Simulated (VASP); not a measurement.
# As in VASP: single point with PBE+D3(BJ)

Aim: the single point of As with PBE+D3(BJ).

All numbers are computed with VASP 6.6.1; they aren't measurements. Logs are shortened: lines on timing, memory, paths and dates and some standing lists are left out, and cuts for length are marked.

### 1 The cell of the first run

The cell holds a sheet with vacuum, 2 atoms: a = 3.571 Å, b = 3.571 Å, c = 26.600 Å, α = 90.00°, β = 90.00°, γ = 120.00°.

### 2 Single point, PBE+D3(BJ)

INCAR reads:

```
SYSTEM = As
PREC = Accurate ; ENCUT = 400
EDIFF = 1E-6 ; ISMEAR = 0
SIGMA = 0.03 ; LREAL = .False.
LASPH = .True. ; NELM = 120
ALGO = Normal ; ISIF = 2
LWAVE = .False. ; LCHARG = .True.
LDIPOL = .True. ; IDIPOL = 3
DIPOL = 0.5 0.5 0.289 ; GGA = PE
IVDW = 12 ; LELF = .True.
LVHAR = .True. ; LVACPOTAV = .True.
NBANDS = 12 ; GGA_COMPAT = .False.
NELMDL = -8
```

KPOINTS reads:

```
Automatic mesh
0
Gamma
  12 12 1
  0 0 0
```

POSCAR reads:

```
As
1.0
    3.5708954845      0.0000000000      0.0000000000
   -1.7854477422      3.0924862038      0.0000000000
    0.0000000000      0.0000000000     26.6000000028
As
2
Direct
    0.3333333333      0.6666666667      0.2631908327
    0.6666666667      0.3333333333      0.3157565357
```

Potentials or basis: VASP PAW PBE potentials, release 64 (As).

On the command line:

```sh
$ cat potpaw_PBE.64/As/POTCAR > POTCAR
$ mpirun -np 1 vasp_std > vasp.out
```

OUTCAR:

```text
SYSTEM = As
   PREC = Accurate
   ENCUT = 400
   EDIFF = 1E-6
   ISMEAR = 0
   LREAL = .False.
   LASPH = .True.
   NELM = 120
   ISIF = 2
   GGA = PE
   IVDW = 12
   NELMDL = -8
 IVDW          = 12

 ion  position               nearest neighbor table
   1  0.333  0.667  0.263-   2 2.49   2 2.49   2 2.49
   2  0.667  0.333  0.316-   1 2.49   1 2.49   1 2.49

  LATTYP: Found a hexagonal cell.
 ALAT       =     3.5708954845
 C/A-ratio  =     7.4491118876

  Lattice vectors:

 A1 = (   3.5708954845,   0.0000000000,   0.0000000000)
 A2 = (  -1.7854477422,   3.0924862038,   0.0000000000)
 A3 = (   0.0000000000,   0.0000000000,  26.6000000028)

Analysis of symmetry for initial positions (statically):
=====================================================================
 Subroutine PRICEL returns:
 Original cell was already a primitive cell.

 Routine SETGRP: Setting up the symmetry group for a
 hexagonal supercell.

 Subroutine GETGRP returns: Found 12 space group operations
 (whereof  6 operations were pure point group operations)
 out of a pool of 24 trial point group operations.

The static configuration has the point symmetry C_3v.
 The point group associated with its full space group is D_3d.

Analysis of symmetry for dynamics (positions and initial velocities):
=====================================================================
 Subroutine PRICEL returns:
 Original cell was already a primitive cell.

 Routine SETGRP: Setting up the symmetry group for a
 hexagonal supercell.

 Subroutine GETGRP returns: Found 12 space group operations
 (whereof  6 operations were pure point group operations)
 out of a pool of 24 trial point group operations.

The dynamic configuration has the point symmetry C_3v.
 The point group associated with its full space group is D_3d.

 Subroutine INISYM returns: Found 12 space group operations
 (whereof  6 operations are pure point group operations),
 and found     1 'primitive' translations

----------------------------------------------------------------------------------------

                                     Primitive cell

  volume of cell :     293.7423

  direct lattice vectors                    reciprocal lattice vectors
     3.570895484  0.000000000  0.000000000     0.280041800  0.161682209  0.000000000
    -1.785447742  3.092486204  0.000000000     0.000000000  0.323364418  0.000000000
     0.000000000  0.000000000 26.600000003     0.000000000  0.000000000  0.037593985

  length of vectors
     3.570895484  3.570895484 26.600000003     0.323364418  0.323364418  0.037593985

  position of ions in fractional coordinates (direct lattice)
     0.333333333  0.666666667  0.263190833
     0.666666667  0.333333333  0.315756536

  ion indices of the primitive-cell ions
   primitive index   ion index
                 1           1
                 2           2

----------------------------------------------------------------------------------------

 KPOINTS: Automatic mesh

Automatic generation of k-mesh.
 Grid dimensions read from file:
 generate k-points for:   12   12    1

 Generating k-lattice:

  Cartesian coordinates                     Fractional coordinates (reciprocal lattice)
     0.023336817  0.013473517  0.000000000     0.083333333  0.000000000  0.000000000
     0.000000000  0.026947035  0.000000000     0.000000000  0.083333333  0.000000000
     0.000000000  0.000000000  0.037593985     0.000000000  0.000000000  1.000000000

  Length of vectors
     0.026947035  0.026947035  0.037593985

  Shift w.r.t. Gamma in fractional coordinates (k-lattice)
     0.000000000  0.000000000  0.000000000

 Subroutine IBZKPT returns following result:
 ===========================================

 Found     19 irreducible k-points:

 Following reciprocal coordinates:
            Coordinates               Weight
  0.000000  0.000000  0.000000      1.000000
  0.083333  0.000000  0.000000      6.000000
  0.166667 -0.000000  0.000000      6.000000
  0.250000  0.000000  0.000000      6.000000
  0.333333  0.000000  0.000000      6.000000
  0.416667  0.000000  0.000000      6.000000
[... 11 lines left out ...]
  0.333333  0.250000  0.000000     12.000000
  0.333333  0.333333  0.000000      2.000000
   k-points           NKPTS =     19   k-points in BZ     NKDIM =     19   number of bands    NBANDS=     12
   number of dos      NEDOS =    301   number of ions     NIONS =      2
   total plane-waves  NPLWV = 103680
   dimension x,y,z NGX =    24 NGY =   24 NGZ =  180
   dimension x,y,z NGXF=    48 NGYF=   48 NGZF=  360
   ions per type =               2
   NGX,Y,Z   is equivalent  to a cutoff of  11.17, 11.17, 11.25 a.u.
   NGXF,Y,Z  is equivalent  to a cutoff of  22.35, 22.35, 22.50 a.u.
 SYSTEM =  As
   PREC   = accura    normal or accurate (medium, high low for compatibility)
   ISTART =      0    job   : 0-new  1-cont  2-samecut
   ICHARG =      2    charge: 1-file 2-atom 10-const
   ISPIN  =      1    spin polarized calculation?
   LNONCOLLINEAR =      F non collinear calculations
   LSORBIT =      F    spin-orbit coupling
   LASPH  =      T    aspherical Exc in radial PAW
   ENCUT  =  400.0 eV  29.40 Ry    5.42 a.u.   5.82  5.82 43.38*2*pi/ulx,y,z
   NELM   =    120;   NELMIN=  2; NELMDL= -8     # of ELM steps
   EDIFF  = 0.1E-05   stopping-criterion for ELM
   LREAL  =      F    real-space projection
   EDIFFG = 0.1E-04   stopping-criterion for IOM
   NSW    =      0    number of steps for IOM
   IBRION =     -1    ionic relax: 0-MD 1-quasi-New 2-CG
   NFREE  =      0    steps in history (QN), initial steepest desc. (CG)
   ISIF   =      2    stress and relaxation
   ISYM   =      2    0-nonsym 1-usesym 2-fastsym
   POTIM  = 0.5000    time-step for ionic-motion
   TEBEG  =    0.0;   TEEND  =   0.0 temperature during run
   PSTRESS=    0.0 pullay stress
   NELECT =      10.0000    total number of electrons
   NUPDOWN=      -1.0000    fix difference up-down
   EMIN   =  10.00;   EMAX   =-10.00  energy-range for DOS
   EFERMI =   0.00;   METHOD = LEGACY
   ISMEAR =     0;   SIGMA  =   0.03  broadening in eV -4-tet -1-fermi 0-gaus
   EFERMI_NEDOS =   21; number of points for ismear=-14 and -15
   IALGO  =     38    algorithm
   IMIX   =      4    mixing-type and parameters
     AMIX     =   0.40;   BMIX     =  1.00
     AMIX_MAG =   1.60;   BMIX_MAG =  1.00
  volume/ion in A,a.u.               =     146.87       991.14
  Fermi-wavevector in a.u.,A,eV,Ry     =   0.530582  1.002655  3.830277  0.281517
  Thomas-Fermi vector in A             =   1.553210
   LORBIT       =      0    0 simple, 1 ext, 2 COOP (PROOUT), +10 PAW based schemes
   GGA     = PE    functional components
   LHFCALC =     F    Hartree Fock is set to
   AEXX    =    0.0000 exact exchange contribution
   IVDW    =    12    specifies the selected vdW correction
   LEPSILON=     F    determine dielectric tensor
   LRPA    =     F    only Hartree local field effects (RPA)
 non-spin polarized calculation
 Gauss-broadening in eV      SIGMA  =   0.03
  energy-cutoff  :      400.00
  volume of cell :      293.74
 maximum number of plane-waves:      5380
 NGX is ok and might be reduce to    24

 dipolmoment           0.000000      0.000000     -0.000005 electrons x Angstroem

 number of electron      10.0000000 magnetization

 dipolmoment           0.000000      0.000000      0.000000 electrons x Angstroem

 Free energy of the ion-electron system (eV)
  ---------------------------------------------------
  ext. energy  EPLUGINS =         0.00000000
  ---------------------------------------------------
  free energy    TOTEN  =        -9.32823577 eV

  energy without entropy =       -9.32823577  energy(sigma->0) =       -9.32823577

 E-fermi :  -3.6550     XC(G=0):  -1.9859

 val. band max:       -3.8443034231   @ k =   0.0000   0.0000   0.0000
 cond. band min:      -2.2958162151   @ k =   0.3333   0.0000   0.0000
 fundamental gap:      1.5484872081
 Fermi energy:        -3.6550155809

 k-point     1 :       0.0000    0.0000    0.0000
  band No.  band energies     occupation
      1     -17.5281      2.00000
      2     -11.1285      2.00000
      3      -4.5395      2.00000
      4      -3.8443      2.00000
      5      -3.8443      2.00000
      6      -1.8090      0.00000
      7      -0.3275      0.00000
      8      -0.3275      0.00000
      9       0.9148      0.00000
     10       1.1717      0.00000
     11       1.6022      0.00000
     12       1.9050      0.00000

 k-point     2 :       0.0833    0.0000    0.0000
  band No.  band energies     occupation
      1     -17.4334      2.00000
      2     -11.1095      2.00000
      3      -4.7608      2.00000
      4      -4.4907      2.00000
      5      -4.0591      2.00000
      6      -1.2059      0.00000
      7      -0.4274      0.00000
      8      -0.1105      0.00000
      9       1.0552      0.00000
     10       1.2844      0.00000
     11       1.7113      0.00000
     12       2.0177      0.00000

 k-point     3 :       0.1667   -0.0000    0.0000
  band No.  band energies     occupation
      1     -17.1521      2.00000
      2     -11.1001      2.00000
      3      -6.1305      2.00000
      4      -4.5333      2.00000
      5      -4.3812      2.00000
      6      -1.5926      0.00000
      7       0.2811      0.00000
      8       0.3100      0.00000
      9       1.4009      0.00000
     10       1.6361      0.00000
     11       2.0356      0.00000
     12       2.3441      0.00000
[... 211 lines left out ...]
 k-point    18 :       0.3333    0.2500    0.0000
  band No.  band energies     occupation
      1     -14.5243      2.00000
      2     -13.2722      2.00000
      3      -8.1243      2.00000
      4      -6.4185      2.00000
      5      -5.4891      2.00000
      6      -1.7055      0.00000
      7       0.1951      0.00000
      8       0.8232      0.00000
      9       3.8921      0.00000
     10       4.4760      0.00000
     11       4.6946      0.00000
     12       5.2272      0.00000

 k-point    19 :       0.3333    0.3333    0.0000
  band No.  band energies     occupation
      1     -13.8806      2.00000
      2     -13.8806      2.00000
      3      -8.3641      2.00000
      4      -5.9327      2.00000
      5      -5.9327      2.00000
      6      -1.9603      0.00000
      7       0.6905      0.00000
      8       0.6905      0.00000
      9       4.1904      0.00000
     10       5.1260      0.00000
     11       5.1260      0.00000
     12       5.9012      0.00000

------------------------ aborting loop because EDIFF is reached ----------------------------------------

 Edisp (eV)   -0.42372

 E8    (eV) :    -0.1923

  FORCE on cell =-STRESS in cart. coord.  units (eV):
  Direction    XX          YY          ZZ          XY          YZ          ZX
  --------------------------------------------------------------------------------------
  -------------------------------------------------------------------------------------
  Total       0.07151     0.07151     0.11801     0.00000    -0.00000    -0.00000
  in kB       0.39005     0.39005     0.64368     0.00000    -0.00000    -0.00000
  external pressure =        0.47 kB  Pullay stress =        0.00 kB

 VOLUME and BASIS-vectors are now :
 -----------------------------------------------------------------------------
  energy-cutoff  :      400.00
  volume of cell :      293.74
      direct lattice vectors                 reciprocal lattice vectors
     3.570895484  0.000000000  0.000000000     0.280041800  0.161682209  0.000000000
    -1.785447742  3.092486204  0.000000000     0.000000000  0.323364418  0.000000000
     0.000000000  0.000000000 26.600000003     0.000000000  0.000000000  0.037593985

 POSITION                                       TOTAL-FORCE (eV/Angst)
 -----------------------------------------------------------------------------------
     -0.00000      2.06166      7.00088        -0.000000     -0.000000     -0.089798
      1.78545      1.03083      8.39912         0.000000      0.000000      0.089798
 -----------------------------------------------------------------------------------
    total drift:                                0.000000     -0.000000      0.000002

  FREE ENERGIE OF THE ION-ELECTRON SYSTEM (eV)
  ---------------------------------------------------
  free  energy   TOTEN  =        -9.7519606642 eV

  energy  without entropy=       -9.7519606642  energy(sigma->0) =       -9.75196066

 vacuum level on the upper side and lower side of the slab         1.438         1.438
```

It took 56 s on 1 thread of Intel Xeon 8481C, shared host; peak memory 0.31 GiB.

What came out:

```
Free energy                : -9.7520 eV
Largest force              : 0.090 eV/Å
Band gap on the k mesh     : 1.55 eV (least direct gap 2.04 eV)
Dispersion energy per atom : -0.212 eV
```

Forces on the atoms (eV/Å):
```
As   0.000  0.000 -0.090
As   0.000  0.000  0.090
```
